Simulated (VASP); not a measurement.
# ZnS (F-43m) in VASP: a series of runs

The runs below take ZnS through single point, with B3LYP, r2SCANh.

Program: VASP 6.6.1. These are calculated values, not measurements. Logs are shortened: lines on timing, memory, paths and dates and some standing lists are left out, and cuts for length are marked.

### Step 1. The cell of the first run

It takes space group F-43m (No. 216, cubic). The conventional cell has a = 5.294 Å, b = 5.294 Å, c = 5.294 Å, α = 90.00°, β = 90.00°, γ = 90.00°. Within 3.0 Å of Zn (site symmetry -43m) lie 4 S at 2.29 Å. Within 3.0 Å of S (site symmetry -43m) lie 4 Zn at 2.29 Å.

### Step 2. Single point, B3LYP

POSCAR reads:

```
ZnS
1.0
    0.0000000000      2.6468416657      2.6468416657
    2.6468416657      0.0000000000      2.6468416657
    2.6468416657      2.6468416657      0.0000000000
Zn S
1 1
Direct
    0.7500000000      0.7500000000      0.7500000000
    0.0000000000      0.0000000000      0.0000000000
```

INCAR.step1 reads:

```
PREC = Accurate
ENCUT = 520
EDIFF = 1E-5
ISMEAR = -1
SIGMA = 0.05
LREAL = F
LASPH = T
NELM = 100
ALGO = Normal
ISIF = 2
LWAVE = T
NBANDS = 16
GGA = PE
```

INCAR.step2 reads:

```
PREC = Accurate
ENCUT = 520
EDIFF = 1E-6
ISMEAR = -1
SIGMA = 0.05
LREAL = F
LASPH = T
NELM = 100
ALGO = Normal
ISIF = 2
LWAVE = F
LCHARG = T
GGA = B3
LHFCALC = T
AEXX = 0.2
AGGAX = 0.72
AGGAC = 0.81
ALDAC = 0.19
PRECFOCK = Normal
LELF = T
LVHAR = T
NBANDS = 16
ISTART = 1
```

KPOINTS reads:

```
Automatic mesh
0
Gamma
  5 5 5
```

Potentials or basis: VASP PAW PBE potentials, release 64 (Zn, S).

On the command line:

```console
cat potpaw_PBE.64/Zn/POTCAR potpaw_PBE.64/S/POTCAR > POTCAR
cp INCAR.step1 INCAR
mpirun -np 1 vasp_std > vasp.out
cp INCAR.step2 INCAR
mpirun -np 1 vasp_std > vasp.out
```

OUTCAR:

```text
PREC = Accurate
   ENCUT = 520
   EDIFF = 1E-6
   ISMEAR = -1
   LREAL = F
   LASPH = T
   NELM = 100
   ISIF = 2
   GGA = B3
   LHFCALC = T
   AEXX = 0.2
   PRECFOCK = Normal
   ISTART = 1

 ion  position               nearest neighbor table
   1  0.750  0.750  0.750-   2 2.29   2 2.29   2 2.29   2 2.29
   2  0.000  0.000  0.000-   1 2.29   1 2.29   1 2.29   1 2.29

  LATTYP: Found a face centered cubic cell.
 ALAT       =     5.2936833314

  Lattice vectors:

 A1 = (   0.0000000000,   2.6468416657,   2.6468416657)
 A2 = (   2.6468416657,   0.0000000000,   2.6468416657)
 A3 = (   2.6468416657,   2.6468416657,   0.0000000000)

Analysis of symmetry for initial positions (statically):
=====================================================================
 Subroutine PRICEL returns:
 Original cell was already a primitive cell.

 Routine SETGRP: Setting up the symmetry group for a
 face centered cubic supercell.

 Subroutine GETGRP returns: Found 24 space group operations
 (whereof 24 operations were pure point group operations)
 out of a pool of 48 trial point group operations.

The static configuration has the point symmetry T_d .

Analysis of symmetry for dynamics (positions and initial velocities):
=====================================================================
 Subroutine PRICEL returns:
 Original cell was already a primitive cell.

 Routine SETGRP: Setting up the symmetry group for a
 face centered cubic supercell.

 Subroutine GETGRP returns: Found 24 space group operations
 (whereof 24 operations were pure point group operations)
 out of a pool of 48 trial point group operations.

The dynamic configuration has the point symmetry T_d .

 Subroutine INISYM returns: Found 24 space group operations
 (whereof 24 operations are pure point group operations),
 and found     1 'primitive' translations

----------------------------------------------------------------------------------------

                                     Primitive cell

  volume of cell :      37.0863

  direct lattice vectors                    reciprocal lattice vectors
     0.000000000  2.646841666  2.646841666    -0.188904386  0.188904386  0.188904386
     2.646841666  0.000000000  2.646841666     0.188904386 -0.188904386  0.188904386
     2.646841666  2.646841666  0.000000000     0.188904386  0.188904386 -0.188904386

  length of vectors
     3.743199381  3.743199381  3.743199381     0.327191995  0.327191995  0.327191995

  position of ions in fractional coordinates (direct lattice)
     0.750000000  0.750000000  0.750000000
     0.000000000  0.000000000  0.000000000

  ion indices of the primitive-cell ions
   primitive index   ion index
                 1           1
                 2           2

----------------------------------------------------------------------------------------

 KPOINTS: Automatic mesh

Automatic generation of k-mesh.
 Grid dimensions read from file:
 generate k-points for:    5    5    5

 Generating k-lattice:

  Cartesian coordinates                     Fractional coordinates (reciprocal lattice)
    -0.037780877  0.037780877  0.037780877     0.200000000  0.000000000  0.000000000
     0.037780877 -0.037780877  0.037780877     0.000000000  0.200000000  0.000000000
     0.037780877  0.037780877 -0.037780877     0.000000000  0.000000000  0.200000000

  Length of vectors
     0.065438399  0.065438399  0.065438399

  Shift w.r.t. Gamma in fractional coordinates (k-lattice)
     0.000000000  0.000000000  0.000000000

 Subroutine IBZKPT returns following result:
 ===========================================

 Found     10 irreducible k-points:

 Following reciprocal coordinates:
            Coordinates               Weight
  0.000000  0.000000  0.000000      1.000000
  0.200000  0.000000  0.000000      8.000000
  0.400000  0.000000  0.000000      8.000000
  0.200000  0.200000  0.000000      6.000000
  0.400000  0.200000  0.000000     24.000000
 -0.400000  0.200000  0.000000     24.000000
 -0.200000  0.200000  0.000000     12.000000
  0.400000  0.400000  0.000000      6.000000
 -0.400000  0.400000  0.000000     12.000000
 -0.400000  0.400000  0.200000     24.000000
   k-points           NKPTS =     10   k-points in BZ     NKDIM =    125   number of bands    NBANDS=     16
   number of dos      NEDOS =    301   number of ions     NIONS =      2
   total plane-waves  NPLWV =  21952
   dimension x,y,z NGX =    28 NGY =   28 NGZ =   28
   dimension x,y,z NGXF=    56 NGYF=   56 NGZF=   56
   ions per type =               1   1
   NGX,Y,Z   is equivalent  to a cutoff of  12.44, 12.44, 12.44 a.u.
   NGXF,Y,Z  is equivalent  to a cutoff of  24.87, 24.87, 24.87 a.u.
 SYSTEM =  unknown system
   PREC   = accura    normal or accurate (medium, high low for compatibility)
   ISTART =      1    job   : 0-new  1-cont  2-samecut
   ICHARG =      0    charge: 1-file 2-atom 10-const
   ISPIN  =      1    spin polarized calculation?
[... 35 lines left out ...]
   NKREDY  =     1    reduce k-point grid by
   NKREDZ  =     1    reduce k-point grid by
   AEXX    =    0.2000 exact exchange contribution
   HFSCREEN=    0.0000 screening length (either q_TF or 0.3 A-1)
   HFSCREENC=   0.0000 screening length for correlation (either q_TF or 0.3 A-1)
   ENCUTFOCK=  -1.0 apply spherical cutoff to Coloumb kernel
   IVDW    =     0    specifies the selected vdW correction
   LEPSILON=     F    determine dielectric tensor
   LRPA    =     F    only Hartree local field effects (RPA)
 non-spin polarized calculation
  energy-cutoff  :      520.00
  volume of cell :       37.09
 maximum number of plane-waves:      1006
  NGX = 24; NGY = 24; NGZ = 24

 number of electron      18.0000013 magnetization

 Free energy of the ion-electron system (eV)
  ---------------------------------------------------
  ext. energy  EPLUGINS =         0.00000000
  ---------------------------------------------------
  free energy    TOTEN  =        -7.52426422 eV

  energy without entropy =       -7.52426422  energy(sigma->0) =       -7.52426422

 E-fermi :   3.0029     XC(G=0):  -7.9181

 val. band max:        1.9942014439   @ k =   0.0000   0.0000   0.0000
 cond. band min:       5.9765312294   @ k =   0.0000   0.0000   0.0000
 fundamental gap:      3.9823297855
 Fermi energy:         3.0028823753

 k-point     1 :       0.0000    0.0000    0.0000
  band No.  band energies     occupation
      1     -12.5645      2.00000
      2      -5.9313      2.00000
      3      -5.9313      2.00000
      4      -5.9313      2.00000
      5      -5.4195      2.00000
      6      -5.4195      2.00000
[... 8 lines left out ...]
     15      15.7310      0.00000
     16      16.1614      0.00000

 k-point     2 :       0.2000    0.0000    0.0000
  band No.  band energies     occupation
      1     -12.2324      2.00000
      2      -5.8801      2.00000
      3      -5.8801      2.00000
      4      -5.8768      2.00000
      5      -5.4213      2.00000
      6      -5.4213      2.00000
[... 8 lines left out ...]
     15      14.7769      0.00000
     16      16.6005      0.00000

 k-point     3 :       0.4000    0.0000    0.0000
  band No.  band energies     occupation
      1     -11.6029      2.00000
      2      -5.8164      2.00000
      3      -5.8164      2.00000
      4      -5.4439      2.00000
      5      -5.3976      2.00000
      6      -5.3976      2.00000
[... 8 lines left out ...]
     15      16.4870      0.00000
     16      16.4870      0.00000

 k-point     4 :       0.2000    0.2000    0.0000
  band No.  band energies     occupation
      1     -12.1214      2.00000
      2      -5.9306      2.00000
      3      -5.8271      2.00000
      4      -5.8271      2.00000
      5      -5.4547      2.00000
      6      -5.3922      2.00000
[... 8 lines left out ...]
     15      16.2738      0.00000
     16      19.2354      0.00000
[... 58 lines left out ...]
 k-point     8 :       0.4000    0.4000    0.0000
  band No.  band energies     occupation
      1     -11.2809      2.00000
      2      -5.8590      2.00000
      3      -5.6170      2.00000
      4      -5.6170      2.00000
      5      -5.3477      2.00000
      6      -5.2883      2.00000
[... 8 lines left out ...]
     15      17.5204      0.00000
     16      20.2545      0.00000

 k-point     9 :      -0.4000    0.4000    0.0000
  band No.  band energies     occupation
      1     -11.1281      2.00000
      2      -5.8017      2.00000
      3      -5.6135      2.00000
      4      -5.5539      2.00000
      5      -5.3703      2.00000
      6      -4.9963      2.00000
[... 8 lines left out ...]
     15      17.0405      0.00000
     16      19.8058      0.00000

 k-point    10 :      -0.4000    0.4000    0.2000
  band No.  band energies     occupation
      1     -11.2151      2.00000
      2      -5.7617      2.00000
      3      -5.6931      2.00000
      4      -5.5168      2.00000
      5      -5.4021      2.00000
      6      -5.0760      2.00000
[... 8 lines left out ...]
     15      17.5975      0.00000
     16      20.0095      0.00000

------------------------ aborting loop because EDIFF is reached ----------------------------------------

  FORCE on cell =-STRESS in cart. coord.  units (eV):
  Direction    XX          YY          ZZ          XY          YZ          ZX
  --------------------------------------------------------------------------------------
  -------------------------------------------------------------------------------------
  Total        2.2103860      2.2103860      2.2103860      0.0000000      0.0000000      0.0000000
  in kB       95.4915225     95.4915225     95.4915225      0.0000000      0.0000000      0.0000000
  external PRESSURE =      95.4915225 kB  Pullay stress =       0.0000000 kB

 VOLUME and BASIS-vectors are now :
 -----------------------------------------------------------------------------
  energy-cutoff  :      520.00
  volume of cell :       37.09
      direct lattice vectors                 reciprocal lattice vectors
     0.000000000  2.646841666  2.646841666    -0.188904386  0.188904386  0.188904386
     2.646841666  0.000000000  2.646841666     0.188904386 -0.188904386  0.188904386
     2.646841666  2.646841666  0.000000000     0.188904386  0.188904386 -0.188904386

 POSITION                                       TOTAL-FORCE (eV/Angst)
 -----------------------------------------------------------------------------------
      3.97026      3.97026      3.97026         0.000000      0.000000      0.000000
      0.00000      0.00000      0.00000        -0.000000     -0.000000     -0.000000
 -----------------------------------------------------------------------------------
    total drift:                                0.000229      0.000136      0.000120

  FREE ENERGIE OF THE ION-ELECTRON SYSTEM (eV)
  ---------------------------------------------------
  free  energy   TOTEN  =        -7.5242642175 eV

  energy  without entropy=       -7.5242642174  energy(sigma->0) =       -7.52426422
```

Wall time 8.5 min (1 thread of Intel Xeon Platinum 8488C (Sapphire Rapids), shared host); peak memory 0.16 GiB.

What came out:

```yaml
Free_energy: -7.5243 eV
Pressure: 9.5 GPa
Band_gap_on_the_k_mesh: 3.98 eV
```

Levels at points of the mesh, in eV from the valence-band top:
```csv
k point,band 7,band 8,band 9,band 10,band 11,band 12
"(0.00, 0.00, 0.00)",0.00,0.00,0.00,3.98,8.04,8.04
```

Caveat: the cell stands under pressure; the PAW data sets were made with another functional, which shifts forces and pressure a little.

### Step 3. Single point, B3LYP

This run uses another cell than the first one, of 18.94 Å³/atom.

POSCAR reads:

```
ZnS
1.0
    0.0000000000      2.6654820099      2.6654820099
    2.6654820099      0.0000000000      2.6654820099
    2.6654820099      2.6654820099      0.0000000000
Zn S
1 1
Direct
    0.7500000000      0.7500000000      0.7500000000
    0.0000000000      0.0000000000      0.0000000000
```

INCAR.step1 reads:

```
SYSTEM = ZnS
ALGO = Normal
EDIFF = 1E-5
ENCUT = 520
GGA = PE
ISIF = 2
ISMEAR = -1
LASPH = .TRUE.
LCHARG = .FALSE.
LREAL = .FALSE.
LWAVE = .TRUE.
NBANDS = 16
NELM = 60
PREC = Accurate
SIGMA = 0.05
```

INCAR.step2 reads:

```
SYSTEM = ZnS
AEXX = 0.2
AGGAC = 0.81
AGGAX = 0.72
ALDAC = 0.19
ALGO = Normal
EDIFF = 1E-6
ENCUT = 520
GGA = B3
ISIF = 2
ISMEAR = -1
ISTART = 1
LASPH = .TRUE.
LCHARG = .FALSE.
LHFCALC = .TRUE.
LREAL = .FALSE.
LWAVE = .FALSE.
NBANDS = 16
NELM = 60
PREC = Accurate
PRECFOCK = Normal
SIGMA = 0.05
```

KPOINTS reads:

```
k-points
0
G
  5 5 5
  0 0 0
```

Potentials or basis: VASP PAW PBE potentials, release 64 (Zn, S).

On the command line:

```console
cat potpaw_PBE.64/Zn/POTCAR potpaw_PBE.64/S/POTCAR > POTCAR
cp INCAR.step1 INCAR
mpirun -np 1 vasp_std > vasp.out
cp INCAR.step2 INCAR
mpirun -np 1 vasp_std > vasp.out
```

Run time: 7.2 min. Hardware: 1 thread of Intel Xeon Platinum 8488C (Sapphire Rapids), shared host; peak memory 0.16 GiB.

It converged, with:

- Free energy: -7.5677 eV
- Pressure: 7.4 GPa
- Band gap on the k mesh: 3.87 eV

Levels at points of the mesh, in eV from the valence-band top:
```
           k point  band 6  band 7  band 8  band 9  band 10  band 11  band 12  band 13
(0.00, 0.00, 0.00)   -7.35    0.00    0.00    0.00     3.87     8.06     8.06     8.06
```

Caveat: the cell stands under pressure; the PAW data sets were made with another functional, which shifts forces and pressure a little.

### Step 4. Single point, B3LYP

This run uses another cell than the first one, of 19.33 Å³/atom.

POSCAR reads:

```
ZnS
1.0
    0.0000000000      2.6838652254      2.6838652254
    2.6838652254      0.0000000000      2.6838652254
    2.6838652254      2.6838652254      0.0000000000
Zn S
1 1
Direct
    0.7500000000      0.7500000000      0.7500000000
    0.0000000000      0.0000000000      0.0000000000
```

INCAR.step1 reads:

```
SYSTEM = ZnS
  PREC = Accurate
  ENCUT = 520
  EDIFF = 1E-5
  ISMEAR = -1
  SIGMA = 0.05
  LREAL = .FALSE.
  LASPH = .TRUE.
  NELM = 80
  ALGO = Normal
  ISIF = 2
  LWAVE = .TRUE.
  LCHARG = .FALSE.
  GGA = PE
  NBANDS = 16
```

INCAR.step2 reads:

```
SYSTEM = ZnS
  PREC = Accurate
  ENCUT = 520
  EDIFF = 1E-6
  ISMEAR = -1
  SIGMA = 0.05
  LREAL = .FALSE.
  LASPH = .TRUE.
  NELM = 80
  ALGO = Normal
  ISIF = 2
  LWAVE = .FALSE.
  LCHARG = .FALSE.
  GGA = B3
  LHFCALC = .TRUE.
  AEXX = 0.2
  AGGAX = 0.72
  AGGAC = 0.81
  ALDAC = 0.19
  PRECFOCK = Normal
  ISTART = 1
  NBANDS = 16
```

KPOINTS reads:

```
Automatic mesh
0
G
  5 5 5
  0 0 0
```

On the command line:

```console
cat potpaw_PBE.64/Zn/POTCAR potpaw_PBE.64/S/POTCAR > POTCAR
cp INCAR.step1 INCAR
mpirun -np 1 vasp_std > vasp.out
cp INCAR.step2 INCAR
mpirun -np 1 vasp_std > vasp.out
```

Run time: 6.9 min. Hardware: 1 thread of Intel Xeon Platinum 8488C (Sapphire Rapids), shared host; peak memory 0.17 GiB.

The run converged. Its results:

```yaml
Free_energy: -7.6008 eV
Pressure: 5.4 GPa
Band_gap_on_the_k_mesh: 3.76 eV
```

Levels at points of the mesh, in eV from the valence-band top:
| k point | band 7 | band 8 | band 9 | band 10 | band 11 | band 12 |
| --- | --- | --- | --- | --- | --- | --- |
| (0.00, 0.00, 0.00) | 0.00 | 0.00 | 0.00 | 3.76 | 8.07 | 8.07 |

Caveat: the cell stands under pressure; the PAW data sets were made with another functional, which shifts forces and pressure a little.

### Step 5. Single point, r2SCANh

POSCAR reads:

```
ZnS
1.0
    0.0000000000      2.6468416657      2.6468416657
    2.6468416657      0.0000000000      2.6468416657
    2.6468416657      2.6468416657      0.0000000000
Zn S
1 1
Direct
    0.7500000000      0.7500000000      0.7500000000
    0.0000000000      0.0000000000      0.0000000000
```

INCAR.step1 reads:

```
ALGO     = Normal         # electronic algorithm
EDIFF    = 1E-5           # SCF threshold, eV
ENCUT    = 520            # plane-wave cutoff, eV
GGA      = PE             # functional
ISIF     = 2              # what is computed and relaxed
ISMEAR   = -1             # smearing method
LASPH    = T              # aspherical terms in the spheres
LCHARG   = F              # write CHGCAR
LREAL    = F              # projectors in reciprocal space
LWAVE    = T              # write WAVECAR
NBANDS   = 16             # bands
NELM     = 100            # most SCF steps
PREC     = Accurate       # precision mode
SIGMA    = 0.05           # smearing width, eV
```

INCAR.step2 reads:

```
AEXX     = 0.1            # exact-exchange fraction
ALGO     = Normal         # electronic algorithm
EDIFF    = 1E-7           # SCF threshold, eV
ENCUT    = 520            # plane-wave cutoff, eV
ISIF     = 2              # what is computed and relaxed
ISMEAR   = -1             # smearing method
ISTART   = 1            
LASPH    = T              # aspherical terms in the spheres
LCHARG   = F              # write CHGCAR
LHFCALC  = T              # exact exchange
LMIXTAU  = T            
LREAL    = F              # projectors in reciprocal space
LWAVE    = F              # write WAVECAR
METAGGA  = R2SCAN         # meta-GGA
NBANDS   = 16             # bands
NELM     = 100            # most SCF steps
PREC     = Accurate       # precision mode
PRECFOCK = Normal       
SIGMA    = 0.05           # smearing width, eV
```

KPOINTS reads:

```
k-points
0
Gamma
  5 5 5
```

On the command line:

```console
cat potpaw_PBE.64/Zn/POTCAR potpaw_PBE.64/S/POTCAR > POTCAR
cp INCAR.step1 INCAR
mpirun -np 1 vasp_std > vasp.out
cp INCAR.step2 INCAR
mpirun -np 1 vasp_std > vasp.out
```

Run time: 38 min. Hardware: 1 thread of Intel Xeon Platinum 8375C at 2.90GHz (Ice Lake), shared host; peak memory 0.17 GiB.

It converged, with:

```
Free energy            : -18.5177 eV
Pressure               : 4.9 GPa
Band gap on the k mesh : 3.66 eV
```

Levels at points of the mesh, in eV from the valence-band top:
```csv
k point,band 7,band 8,band 9,band 10,band 11,band 12
"(0.00, 0.00, 0.00)",0.00,0.00,0.00,3.66,7.59,7.59
```

Caveat: the cell stands under pressure; the PAW data sets were made with another functional, which shifts forces and pressure a little.

### Step 6. Overview

| level | cell | share of exact exchange | gap on the mesh (eV) | pressure (GPa) |
| --- | --- | --- | --- | --- |
| B3LYP | a = 3.743 Å, angles 60.0°, 2 atoms | 0.2 | 3.98 | 9.5 |
| B3LYP | a = 3.770 Å, angles 60.0°, 2 atoms | 0.2 | 3.87 | 7.4 |
| B3LYP | a = 3.796 Å, angles 60.0°, 2 atoms | 0.2 | 3.76 | 5.4 |
| r2SCANh | a = 3.743 Å, angles 60.0°, 2 atoms | 0.1 | 3.66 | 4.9 |

Alike in all rows: task single point; potentials or basis VASP PAW PBE potentials, release 64 (Zn, S); no spin polarisation; k mesh 5 × 5 × 5; cutoff (eV) 520; smearing fermi-dirac 0.05 eV.

Caveats: the cell stands under pressure; the PAW data sets were made with another functional, which shifts forces and pressure a little.

Absolute energies hang on the potentials; compare differences alone.
